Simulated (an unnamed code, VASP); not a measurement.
**One calculation of ZnO, two programs**

Contents of INCAR:

```
PREC = Accurate
ENCUT = 520
EDIFF = 1E-6
ISMEAR = 0
SIGMA = 0.05
LREAL = False
LASPH = True
NELM = 100
ALGO = Normal
ISIF = 2
LWAVE = False
LCHARG = False
GGA = PE
IVDW = 12
NBANDS = 26
```

The input KPOINTS:

```
regular mesh
0
Gamma
  12 12 6
```

POSCAR

```
ZnO
1.0
    3.4480995154      0.0000000000      0.0000000000
   -1.7240497576      2.9861417751      0.0000000000
    0.0000000000      0.0000000000      5.5354131876
Zn O
2 2
Direct
    0.0000000000      0.0000000000      0.7500000000
    0.0000000000      0.0000000000      0.2500000000
    0.3333333333      0.6666666667      0.2500000000
    0.6666666667      0.3333333333      0.7500000000
```

Input for the unnamed code:

```yaml
crystal:
  lattice:
    - [3.4480995154, 0.0, 0.0]
    - [-1.7240497576, 2.9861417751, 0.0]
    - [0.0, 0.0, 5.5354131876]
  atoms:
    - { symbol: Zn, position: [0.0, 0.0, 0.75] }
    - { symbol: Zn, position: [0.0, 0.0, 0.25] }
    - { symbol: O, position: [0.3333333333, 0.6666666667, 0.25] }
    - { symbol: O, position: [0.6666666667, 0.3333333333, 0.75] }
basis:
  ecutwfc: 420
kpoints:
  mp_grid: { grid: [12, 12, 6] }
hamiltonian:
  xc: pbe
  dispersion: d3bj
scf:
  occupations: { method: gaussian, width: 0.05 }
output:
  forces: true
  stress: true
  eigenvalues: true
```

Alike in both runs: task single point; functional PBE; dispersion D3(BJ); k mesh 12 × 12 × 6; occupations gaussian, width 0.05 eV; no spin polarisation.

```csv
,VASP,unnamed code
version,VASP 6.6.1,unnamed code
potentials or method,"VASP PAW PBE potentials, release 64 (Zn, O)","scalar-relativistic, plane waves, PAW"
plane-wave cutoff (eV),520,420
valence electrons in the cell,36,36
```

```csv
,VASP,unnamed code,unnamed code less VASP
gap on the k mesh at the Fermi level (eV),0.37,0.37,+0.004
least direct gap on the mesh (eV),0.37,0.37,+0.004
pressure (GPa),-11.9,-12.5,-0.60
"traceless stress, the component that is largest in VASP (GPa)",15.34,16.01,+0.669
```

Time and hardware:

- unnamed code: 1.6 s of wall time on 1 thread of an AMD EPYC 9R45 (Zen 5), started by `dft run input.yaml --threads 1 --pin off --max-ram 2560MiB --backend cpu --events-out ev --progress --plain --runs-dir out`.

Each time is that of a single run on a shared host, so it is rough. A time includes anything else that the run computed. The unnamed code was a development build.
